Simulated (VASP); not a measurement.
Runs of VASP 6.6.1 on TaAs. Symmetry: I4_1md, No. 109, tetragonal system. The conventional cell has a = 3.444 Å, b = 3.444 Å, c = 11.736 Å, α = 90.00°, β = 90.00°, γ = 90.00°. Ta (site symmetry 2mm) has 6 As at 2.61 to 2.62 Å and 8 Ta at 3.40 to 3.44 Å within 3.5 Å. Within 3.5 Å of As (site symmetry 2mm) lie 6 Ta at 2.61 to 2.62 Å and 8 As at 3.40 to 3.44 Å. 

```tsv
level	potentials or basis	U	smearing	gap on the mesh (eV)	pressure (GPa)	largest force (eV/Å)
LDA+U	VASP PAW LDA potentials, release 64 (Ta_pv, As)	Ta d U = 5.0 eV	fermi-dirac 0.05 eV	none	(a)	0.02
PBE	VASP PAW PBE potentials, release 64 (Ta_pv, As)	-	gaussian 0.017 eV	0.01	2.6	0.03
LDA+U	VASP PAW LDA potentials, release 64 (Ta_pv, As)	Ta d U = 2.0 eV	fermi-dirac 0.05 eV	none	-3.5	0.02
LDA+U	VASP PAW LDA potentials, release 64 (Ta_pv, As)	Ta d U = 4.0 eV	fermi-dirac 0.05 eV	none	(b)	0.02
LDA+U	VASP PAW LDA potentials, release 64 (Ta_pv, As)	Ta d U = 3.0 eV	fermi-dirac 0.05 eV	none	-1.9	0.02
```

Alike in all rows: task single point; no spin polarisation; cell as given; k mesh 11 × 11 × 11; cutoff (eV) 520.

Estimate the missing entries.

(a) 1.4; (b) -0.3.

Caveats: spin-orbit coupling is left out, which moves the levels of the heavy elements; U without spin polarisation on a metal has little footing (at least some runs); the U is typed as a test and isn't derived for this compound (at least some runs); the cell stands under tension (at least some runs).

A k mesh can miss the band edges, and the runs leave out spin-orbit coupling on As, Ta.

A gap of «none» marks levels without a gap at the run's occupations.

Wall-clock times with 4 atoms in the input: PBE single point, 3.8 min; LDA+U single point (4 runs), 4.2 to 15 min each. They ran on one MPI rank of various AMD EPYC and Intel Xeon processors. Launch command: `mpirun -np 1 vasp_std > vasp.out`. The times give a sense of scale, and aren't a controlled comparison. The hosts were shared with other jobs.
